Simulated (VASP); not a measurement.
Set up this calculation in VASP 6.6.1, as the native input.

| Property | Result |
| --- | --- |
| Task | electric field gradients |
| Functional | PBE |
| Potentials or basis | VASP PAW PBE potentials, release 64 (Bi_d) |
| Cutoff | 520 eV |
| k mesh | 11 × 11 × 11 |
| Occupations | fermi-dirac, width 0.03 eV |
| Spin | no spin polarisation |
| Dipole correction | no |
| Further INCAR settings | ALGO = Normal; EDIFF = 1e-08; NBANDS = 22 |

The structure of Bi lies in POSCAR:

```
Bi
1.0
    2.2993312633      1.3434519746      3.9719265833
   -2.2466680935      1.3207219778      3.9491965865
    0.0066468302     -2.6048639523      3.9408768302
Bi
2
Direct
    0.2338900000      0.2338900000      0.2338900000
    0.7661100000      0.7661100000      0.7661100000
```

This cell differs from its parent crystal: equal xy, yz and zx shear strains of +1 %.

The input as run:

INCAR

```
  PREC = Accurate
  ENCUT = 520
  EDIFF = 1E-8
  ISMEAR = -1
  SIGMA = 0.03
  LREAL = False
  LASPH = True
  NELM = 100
  ALGO = Normal
  ISIF = 2
  LWAVE = False
  LCHARG = False
  GGA = PE
  LEFG = True
  NBANDS = 22
  KPAR = 4
```

KPOINTS

```
Automatic mesh
0
Gamma
  11 11 11
```

Potentials or basis: VASP PAW PBE potentials, release 64 (Bi_d).

The run is started by

```sh
$ cat potpaw_PBE.64/Bi_d/POTCAR > POTCAR
$ mpirun -np 4 vasp_std > vasp.out
```

Results of the run:

```json
{
 "Pressure": "1.7 GPa",
 "Largest force": "0.209 eV/Å",
 "Band gap on the k mesh": "zero (bands 15 and 16 overlap by 0.13 eV)",
 "Largest electric field gradient by atom": "Bi -37.9 V/Å²"
}
```

Caveat: the cell differs from its parent crystal (equal xy, yz and zx shear strains of +1 %); without QUAD_EFG the Cq values of the log hold for a quadrupole moment of 1 mb, not for the nuclei; spin-orbit coupling is left out, which moves the levels of the heavy elements.

Wall time 3.2 min on 4 MPI ranks on Intel(R) Xeon(R) Platinum 8375C CPU @ 2.90GHz (Ice Lake) (shared host), peak memory 0.83 GiB a rank.
